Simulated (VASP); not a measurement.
Here is a VASP 6.6.1 calculation.

INCAR

```
SYSTEM = W8C9F2
ALGO = Normal
EDIFF = 1E-6
ENCUT = 520
GGA = PE
ISIF = 2
ISMEAR = -1
LASPH = .True.
LCHARG = .True.
LELF = .True.
LREAL = Auto
LVHAR = .True.
LWAVE = .False.
NBANDS = 96
NELM = 60
PREC = Accurate
SIGMA = 0.1
```

Contents of KPOINTS:

```
k-points
0
Gamma
  2 2 1
  0 0 0
```

The input POSCAR:

```
W8C9F2
1.0
    5.7868000000      0.0000000000      0.0000000000
   -2.8934000000      5.0115160000      0.0000000000
    0.0000000000      0.0000000000     17.2472500000
W C F
8 9 2
Direct
    0.0000000000      0.0000000000      0.0579802577
    0.0038477131     -0.0069240525      0.2300946528
    0.0000041903      0.5000083807      0.0579802577
   -0.0003145122      0.4937029035      0.2303961501
    0.5000000000      0.0000000000      0.0579802577
    0.4928252057     -0.0035318654      0.2234037310
    0.5000041903      0.5000083807      0.0579802577
    0.4939120555      0.4909691997      0.2324834394
    0.3178481975      0.1692900911      0.1347113308
    0.3396567560      0.1539454329      0.2872457928
    0.3323260467      0.6524173524      0.1387931409
    0.3311131135      0.6830667606      0.2949397730
    0.8274018962      0.1678334460      0.1383640870
    0.8084233779      0.1400374657      0.3000420357
    0.8452784066      0.6734489125      0.1423821189
    0.8241520559      0.6644097315      0.2959138413
    0.8927312959      0.2532167911      0.3729116236
    0.7777307382      0.3158126204      0.4349794895
    1.1066968660      0.2779198949      0.4135557843
```

Potentials or basis: VASP PAW PBE potentials, release 64 (W_sv, C, F).

Run with:

```bash
$ cat potpaw_PBE.64/W_sv/POTCAR potpaw_PBE.64/C/POTCAR potpaw_PBE.64/F/POTCAR > POTCAR
$ mpirun -np 1 vasp_std > vasp.out
```

Task: What does it give for the largest force?

Result: 3.120 eV/Å.

Task: Estimate the band gap on the k mesh.

Result: Zero (bands 81 and 82 overlap by 0.65 eV).

Forces in eV/Å, atoms in the order of the input:
```
W   -0.453 -0.311  1.383
W   -1.668 -0.032 -1.687
W   -0.170 -0.105  1.885
W   -0.478  0.470 -1.006
W   -0.015 -0.134  0.941
W    1.275 -1.000 -0.213
W    0.093  0.150  1.455
W   -0.337  1.898 -2.453
C    1.272 -0.038 -0.495
C   -0.764 -0.021  2.714
C   -0.575  0.524 -1.102
C    0.848 -0.721 -0.254
C    0.551 -0.062 -0.765
C    0.552  0.865  2.121
C   -0.383 -0.722 -1.507
C    0.402  0.061  0.300
C    0.430  0.117  2.670
F   -0.614 -0.532 -2.479
F    0.034 -0.405 -1.508
```

Caveat: the k points lie up to 0.63 Å⁻¹ apart, too coarse for converged energies and pressures of a metal; the atoms stand as in a frame of molecular dynamics; there is no dipole correction, which matters where the two faces differ; spin-orbit coupling is left out, which moves the levels of the heavy elements.

Time and hardware: the PBE single point behind this (19 atoms in its input) took 6 min on one MPI rank of Intel Xeon 6975P-C (Granite Rapids). The host was shared, so the time is rough.
